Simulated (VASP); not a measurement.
Write the native input for VASP 6.6.1 that does the following.

```yaml
Task: single point
Functional: PBE
Potentials_or_basis: VASP PAW PBE potentials, release 64 (Al, Cr_pv, N)
Cutoff: 600 eV
k_mesh: 6 × 6 × 2
Occupations: gaussian, width 0.1 eV
Spin: collinear spin, ferromagnetic start
Starting_moments: "[0.0, 0.0, 0.0, 0.0, 0.0, 2.56, 0.0, 0.0, 0.0, 0.0, 0.0, 0.0] μB"
Dipole_correction: no
Further_INCAR_settings: ALGO = Normal; EDIFF = 1e-06; NBANDS = 44
```

The structure of Al5CrN6 lies in POSCAR:

```
Al5CrN6
1.0
    2.8920048007      0.0000000000      0.0000000000
   -1.4460024003      2.5045496253      0.0000000000
    0.0000000000      0.0000000000     14.1869998250
Al Cr N
5 1 6
Direct
    0.3333333333      0.6666666667      0.8313549640
    0.6666666667      0.3333333333      0.6655703037
    0.0000000000      0.0000000000      0.5000000000
    0.3333333333      0.6666666667      0.3344296963
    0.6666666667      0.3333333333      0.1686450360
    0.0000000000      0.0000000000      0.0000000000
    0.0000000000      0.0000000000      0.7482697097
    0.3333333333      0.6666666667      0.5827701255
    0.6666666667      0.3333333333      0.4172298745
    0.0000000000      0.0000000000      0.2517302903
    0.3333333333      0.6666666667      0.0876932249
    0.6666666667      0.3333333333      0.9123067751
```

One way to write it, as run:

INCAR

```
PREC = Accurate
ENCUT = 600
EDIFF = 1E-6
ISMEAR = 0
SIGMA = 0.1
LREAL = False
LASPH = True
NELM = 200
ALGO = Normal
ISIF = 2
LWAVE = False
LCHARG = True
ISPIN = 2
MAGMOM = 0 0 0 0 0 2.56 0 0 0 0 0 0
LORBIT = 11
LMAXMIX = 4
GGA = PE
LELF = True
LVHAR = True
NBANDS = 44
GGA_COMPAT = False
```

KPOINTS

```
Automatic mesh
0
Gamma
  6 6 2
```

Potentials or basis: VASP PAW PBE potentials, release 64 (Al, Cr_pv, N).

Run with:

```sh
$ cat potpaw_PBE.64/Al/POTCAR potpaw_PBE.64/Cr_pv/POTCAR potpaw_PBE.64/N/POTCAR > POTCAR
$ mpirun -np 1 vasp_std > vasp.out
```

Results of the run:

The pressure is -4.0 GPa. The largest force is 0.261 eV/Å and the net moment is 1.30 μB per cell. The site moments are Al +0.00; Cr +1.24; N +0.00, -0.00, +0.01 (each value once) μB and the valence electrons inside the program's atomic spheres are Al 0.70; Cr 10.84; N 3.83, 3.84, 3.77 (each value once).

Caveat: the k points lie up to 0.42 Å⁻¹ apart; a cell with one magnetic atom can't hold antiferromagnetic order, which such compounds often take.

Run time: 5.8 min on 1 thread of Oxide Virtual Turin-like Processor (shared host), peak memory 0.33 GiB.
